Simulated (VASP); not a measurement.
Set up this calculation in VASP 6.6.1, as the native input.

| Quantity | Value |
| --- | --- |
| Task | single point |
| Functional | HSE06 |
| Potentials or basis | VASP PAW PBE potentials, release 64 (W_sv, S) |
| Cutoff | 520 eV |
| k mesh | 6 × 6 × 1 |
| Occupations | gaussian, width 0.01 eV |
| Spin | no spin polarisation |
| Dipole correction | yes |
| Grid for exact exchange (PRECFOCK) | Normal |
| Further INCAR settings | ALGO = Normal; EDIFF = 1e-06; NBANDS = 20 |
| Share of exact exchange | 0.25 |
| Screening parameter | 0.2079 1/Å |

WS2, a slab with vacuum:

```
CELL_PARAMETERS angstrom
3.11670 0.00000 0.00000
-1.55835 2.75423 0.00000
0.00000 0.00000 30.83257
ATOMIC_POSITIONS crystal
W 0.33404 0.66809 0.29190
S 0.66631 0.33262 0.34283
S 0.66631 0.33262 0.24097
```

This cell differs from its parent crystal: uniaxial x strain -2.0%.

These files were run (other wordings do the same):

POSCAR

```
WS2
1.0
    3.1167048096      0.0000000000      0.0000000000
   -1.5583524048      2.7542301441      0.0000000000
    0.0000000000      0.0000000000     30.8325707176
W S
1 2
Direct
    0.3340434158      0.6680868316      0.2918991116
    0.6663116254      0.3326232509      0.3428275285
    0.6663116254      0.3326232509      0.2409706947
```

INCAR.step1

```
PREC = Accurate
ENCUT = 520
EDIFF = 1E-5
ISMEAR = 0
SIGMA = 0.01
LREAL = F
LASPH = T
NELM = 80
ALGO = Normal
ISIF = 2
LWAVE = T
LCHARG = F
LDIPOL = T
IDIPOL = 3
DIPOL = 0.5 0.5 0.292
GGA = PE
NBANDS = 20
```

INCAR.step2

```
PREC = Accurate
ENCUT = 520
EDIFF = 1E-6
ISMEAR = 0
SIGMA = 0.01
LREAL = F
LASPH = T
NELM = 80
ALGO = Normal
ISIF = 2
LWAVE = F
LCHARG = F
LDIPOL = T
IDIPOL = 3
DIPOL = 0.5 0.5 0.292
GGA = PE
LHFCALC = T
HFSCREEN = 0.2079
PRECFOCK = Normal
ISTART = 1
NBANDS = 20
```

KPOINTS

```
regular mesh
0
Gamma
  6 6 1
```

Potentials or basis: VASP PAW PBE potentials, release 64 (W_sv, S).

The run is started by

```console
$ cat potpaw_PBE.64/W_sv/POTCAR potpaw_PBE.64/S/POTCAR > POTCAR
$ cp INCAR.step1 INCAR
$ mpirun -np 1 vasp_std > vasp.out
$ cp INCAR.step2 INCAR
$ mpirun -np 1 vasp_std > vasp.out
```

It gave:

```json
{
 "Largest force": "0.256 eV/Å",
 "Band gap on the k mesh": "2.45 eV"
}
```

Caveat: the cell differs from its parent crystal (uniaxial x strain -2.0%); the PAW data sets were made with another functional, which shifts forces and pressure a little; spin-orbit coupling is left out, which moves the levels of the heavy elements.

Wall time 71 min on 1 thread of Intel(R) Xeon(R) Platinum 8175M CPU @ 2.50GHz (Skylake/Cascade Lake) (shared host), peak memory 0.54 GiB.
